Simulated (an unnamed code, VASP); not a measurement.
# CoPdO2: VASP beside the unnamed code

```xyz
4
Lattice="1.4471 0.8355 5.5565 -1.4471 0.8355 5.5565 0.0000 -1.6710 5.5565" Properties=species:S:1:pos:R:3 pbc="T T T"
Co    0.0000    0.0000    8.3348
Pd    0.0000    0.0000    0.0000
O     0.0000    0.0000    1.8766
O     0.0000    0.0000   14.7930
```

Alike in both runs: task single point; functional PBEsol; k mesh 24 × 24 × 24; occupations gaussian, width 0.15 eV; no spin polarisation.

```csv
,VASP,unnamed code
version,VASP 6.6.1,unnamed code
potentials or method,"VASP PAW PBE potentials, release 64 (Co, Pd, O)","scalar-relativistic, plane waves, PAW"
plane-wave cutoff (eV),520,420
valence electrons in the cell,31,47
```

|  | VASP | unnamed code | unnamed code less VASP |
| --- | --- | --- | --- |
| gap on the k mesh at the Fermi level (eV) | none | none | - |
| pressure (GPa) | 6.3 | 6.4 | +0.13 |
| traceless stress, the component that is largest in VASP (GPa) | 24.98 | 25.16 | +0.185 |
| rms of the force components (eV/Å) | 0.573 | 0.594 | +0.0215 |

VASP's potentials were made for PBE, not for PBEsol. Atom by atom the forces differ by 0.022 eV/Å (rms over components). A gap of «none» marks a metal or a gap that the smearing closes. The functional is the same, so the differences come from potentials, cutoffs and numerics. VASP's potentials hold 31 valence electrons a cell and the unnamed code's 47, so a difference there can come from the potentials and not from the codes.

Time and hardware:

|  | VASP | unnamed code |
| --- | --- | --- |
| wall time | not given | 34 s |
| run on | 1 core | 1 thread |
| processor | AMD EPYC 9R45 (Zen 5) | Intel Xeon 6975P-C (Granite Rapids) |
| launch command | `mpirun -np 1 vasp_std > vasp.out` | `dft run input.yaml --threads 1 --pin off --max-ram 2560MiB --backend cpu --events-out ev --progress --plain --runs-dir out` |

Each time is that of a single run on a host shared with other jobs, which can slow it. A time includes anything else that the run computed. The unnamed code was a development build.
